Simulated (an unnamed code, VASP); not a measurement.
## TaSb: VASP beside the unnamed code

```xyz
4
Lattice="4.4370 0.0000 0.1244 0.0000 3.2939 0.0000 -0.2063 0.0000 7.2462" Properties=species:S:1:pos:R:3 pbc="T T T"
Ta    0.9115    2.4704    6.9754
Ta    3.3193    0.8235    0.3952
Sb    3.1823    2.4704    5.1770
Sb    1.0485    0.8235    2.1936
```

Change from the starting cell: ordered vacancies on the anion sites of cadmium iodide (P2_1/m, No. 11).

Alike in both runs: functional PBE; k mesh 10 × 14 × 6; occupations gaussian, width 0.1 eV; no spin polarisation.

The unnamed code relaxed the structure, and its values are those at the end. VASP's run is a single point on that final structure, the one shown.

```csv
,VASP,unnamed code
version,VASP 6.6.1,unnamed code
potentials or method,"VASP PAW PBE potentials, release 64 (Ta_pv, Sb), cutoff 520 eV","scalar-relativistic, plane waves, PAW"
valence electrons in the cell,32,56
```

|  | VASP | unnamed code | unnamed code less VASP |
| --- | --- | --- | --- |
| gap on the k mesh at the Fermi level (eV) | none | none | - |
| pressure (GPa) | 0.1 | 0.0 | -0.07 |
| rms of the force components (eV/Å) | 0.011 | 0.000 | -0.0106 |

A gap of «none» marks a metal or a gap that the smearing closes. VASP's potentials hold 32 valence electrons a cell and the unnamed code's 56, so a difference there can come from the potentials and not from the codes.

Spin-orbit coupling is off throughout.

Cost of the runs:

- unnamed code: 12 min of wall time on 1 thread of an Intel Xeon at 2.7 GHz, started by `dft run input.yaml --threads 1 --pin off --max-ram 2560MiB --backend cpu --events-out ev --progress --plain --runs-dir out`.

Each time is that of a single run on a shared host, so it is rough. The unnamed code's time covers its whole relaxation, of 9 steps. The unnamed code was a development build.
